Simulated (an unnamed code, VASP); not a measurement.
**HgTe: VASP beside the unnamed code**

```
Hg Te
1.0
     0.03000    3.00465    3.02684
     3.06189    0.03000    3.02684
     3.09189    3.03465    0.00000
Hg Te
1 1
Direct
  0.99513 0.99513 0.00487
  0.50487 0.50487 0.49513
```

Alike in both runs: task single point; functional PBEsol; k mesh 10 × 10 × 10; occupations gaussian, width 0.1 eV; no spin polarisation.

|  | VASP | unnamed code |
| --- | --- | --- |
| version | VASP 6.6.1 | unnamed code |
| potentials or method | VASP PAW PBE potentials, release 64 (Hg, Te), cutoff 520 eV | scalar-relativistic, plane waves, PAW |
| valence electrons in the cell | 18 | 36 |

|  | VASP | unnamed code | unnamed code less VASP |
| --- | --- | --- | --- |
| gap on the k mesh at the Fermi level (eV) | none | none | - |
| pressure (GPa) | -1.4 | -1.6 | -0.18 |
| traceless stress, the component that is largest in VASP (GPa) | -0.80 | -0.78 | +0.026 |
| rms of the force components (eV/Å) | 0.072 | 0.071 | -0.0014 |

VASP's potentials were made for PBE, not for PBEsol. Atom by atom the forces differ by 0.001 eV/Å (rms over components). A gap of «none» marks a metal or a gap that the smearing closes. VASP's potentials hold 18 valence electrons a cell and the unnamed code's 36, so a difference there can come from the potentials and not from the codes.

Neither program's run includes spin-orbit coupling.

Run times:

|  | VASP | unnamed code |
| --- | --- | --- |
| wall time | not given | 73 s |
| run on | 1 core | 1 thread |
| processor | Intel Xeon 6975P-C | not recorded |
| launch command | `mpirun -np 1 vasp_std > vasp.out` | `dft run input.yaml --threads 1 --pin off --max-ram 1331MiB --backend cpu --events-out ev --progress --plain --runs-dir out` |

Each run was timed once on a shared host, so it is rough. A time includes anything else that the run computed. The unnamed code was a development build. These times show the scale of the cost.
